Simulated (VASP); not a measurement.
**As12S17 (a cell with a defect): single point with PBE**

As12S17 (a cell with a defect):

```
As S
1.0
     9.13588    0.00000    0.00000
     0.00000    9.50132    0.00000
     0.00000    0.00000    8.86181
As S
12 17
Direct
  0.82129 0.75625 0.70220
  0.46231 0.54886 0.85658
  0.84664 0.38207 0.58708
  0.34883 0.79297 0.52665
  0.16437 0.25765 0.21964
  0.50309 0.50752 0.29104
  0.56318 0.96754 0.00571
  0.64263 0.05061 0.60500
  0.05428 0.60496 0.38826
  0.21666 0.34773 0.62608
  0.95495 0.85060 0.08118
  0.77879 0.24683 0.11530
  0.22957 0.07055 0.07194
  0.90966 0.78658 0.46322
  0.27672 0.65376 0.72529
  0.94401 0.16884 0.28896
  0.61738 0.28579 0.56721
  0.55532 0.68910 0.45012
  0.01186 0.85143 0.83340
  0.36453 0.32790 0.83858
  0.29959 0.20814 0.43145
  0.39418 0.61592 0.08981
  0.58349 0.12465 0.19962
  0.83414 0.53022 0.78397
  0.01272 0.23164 0.69096
  0.05014 0.63423 0.13342
  0.73192 0.06918 0.84045
  0.41008 0.98364 0.66894
  0.73640 0.46755 0.20583
```

| Property | Result |
| --- | --- |
| Program | VASP 6.6.1 |
| Task | single point |
| Functional | PBE |
| Potentials or basis | VASP PAW PBE potentials, release 64 (As, S) |
| Cutoff | 400 eV |
| k mesh | 1 × 1 × 1 |
| Occupations | fermi-dirac, width 0.1 eV |
| Spin | no spin polarisation |

| Property | Result |
| --- | --- |
| Pressure | 1.5 GPa |
| Largest force | 1.620 eV/Å |
| Band gap on the k mesh | 0.36 eV |

Forces on the atoms (eV/Å):
```
As  -0.395  0.089  0.196
As   1.005  0.002 -1.033
As   0.682  0.581 -1.350
As  -1.197 -0.538 -0.187
As   0.361 -0.049 -1.128
As  -0.656 -1.146 -0.380
As  -0.067  0.425 -0.590
As  -0.029 -0.470 -0.720
As   0.039  0.153 -0.496
As  -0.076  1.348 -0.653
As   0.057  0.083  0.107
As   0.300  0.296 -0.246
S   -0.121 -0.375  0.178
S    0.425 -0.025 -0.426
S   -0.505  0.279  0.068
S   -0.473 -0.376  0.900
S    0.118  0.310  0.207
S    1.491  0.561  0.154
S    0.254 -0.031  0.305
S   -0.624 -0.636  0.363
S    0.193 -0.834  0.199
S   -0.425  0.805  0.350
S    0.139 -0.115  0.134
S    0.088  0.071  0.788
S   -0.457 -1.251  0.797
S   -0.252  0.293  0.615
S   -0.480 -0.032  0.927
S    0.501  0.005  0.720
S    0.103  0.575  0.200
```

Stress tensor (GPa, compression positive):
```
 1.90 -0.09 -0.22
-0.09  2.17 -0.09
-0.22 -0.09  0.36
```

Levels at points of the mesh, in eV from the valence-band top:
```tsv
k point	band 79	band 80	band 81	band 82	band 83	band 84
(0.00, 0.00, 0.00)	-0.58	-0.41	0.00	0.36	0.86	0.96
```

It took 100 s on 1 thread of Intel(R) Xeon(R) Platinum 8375C CPU @ 2.90GHz (Ice Lake), with other jobs on the host, peak memory 0.49 GiB.

Caveat: the k points lie up to 0.71 Å⁻¹ apart.
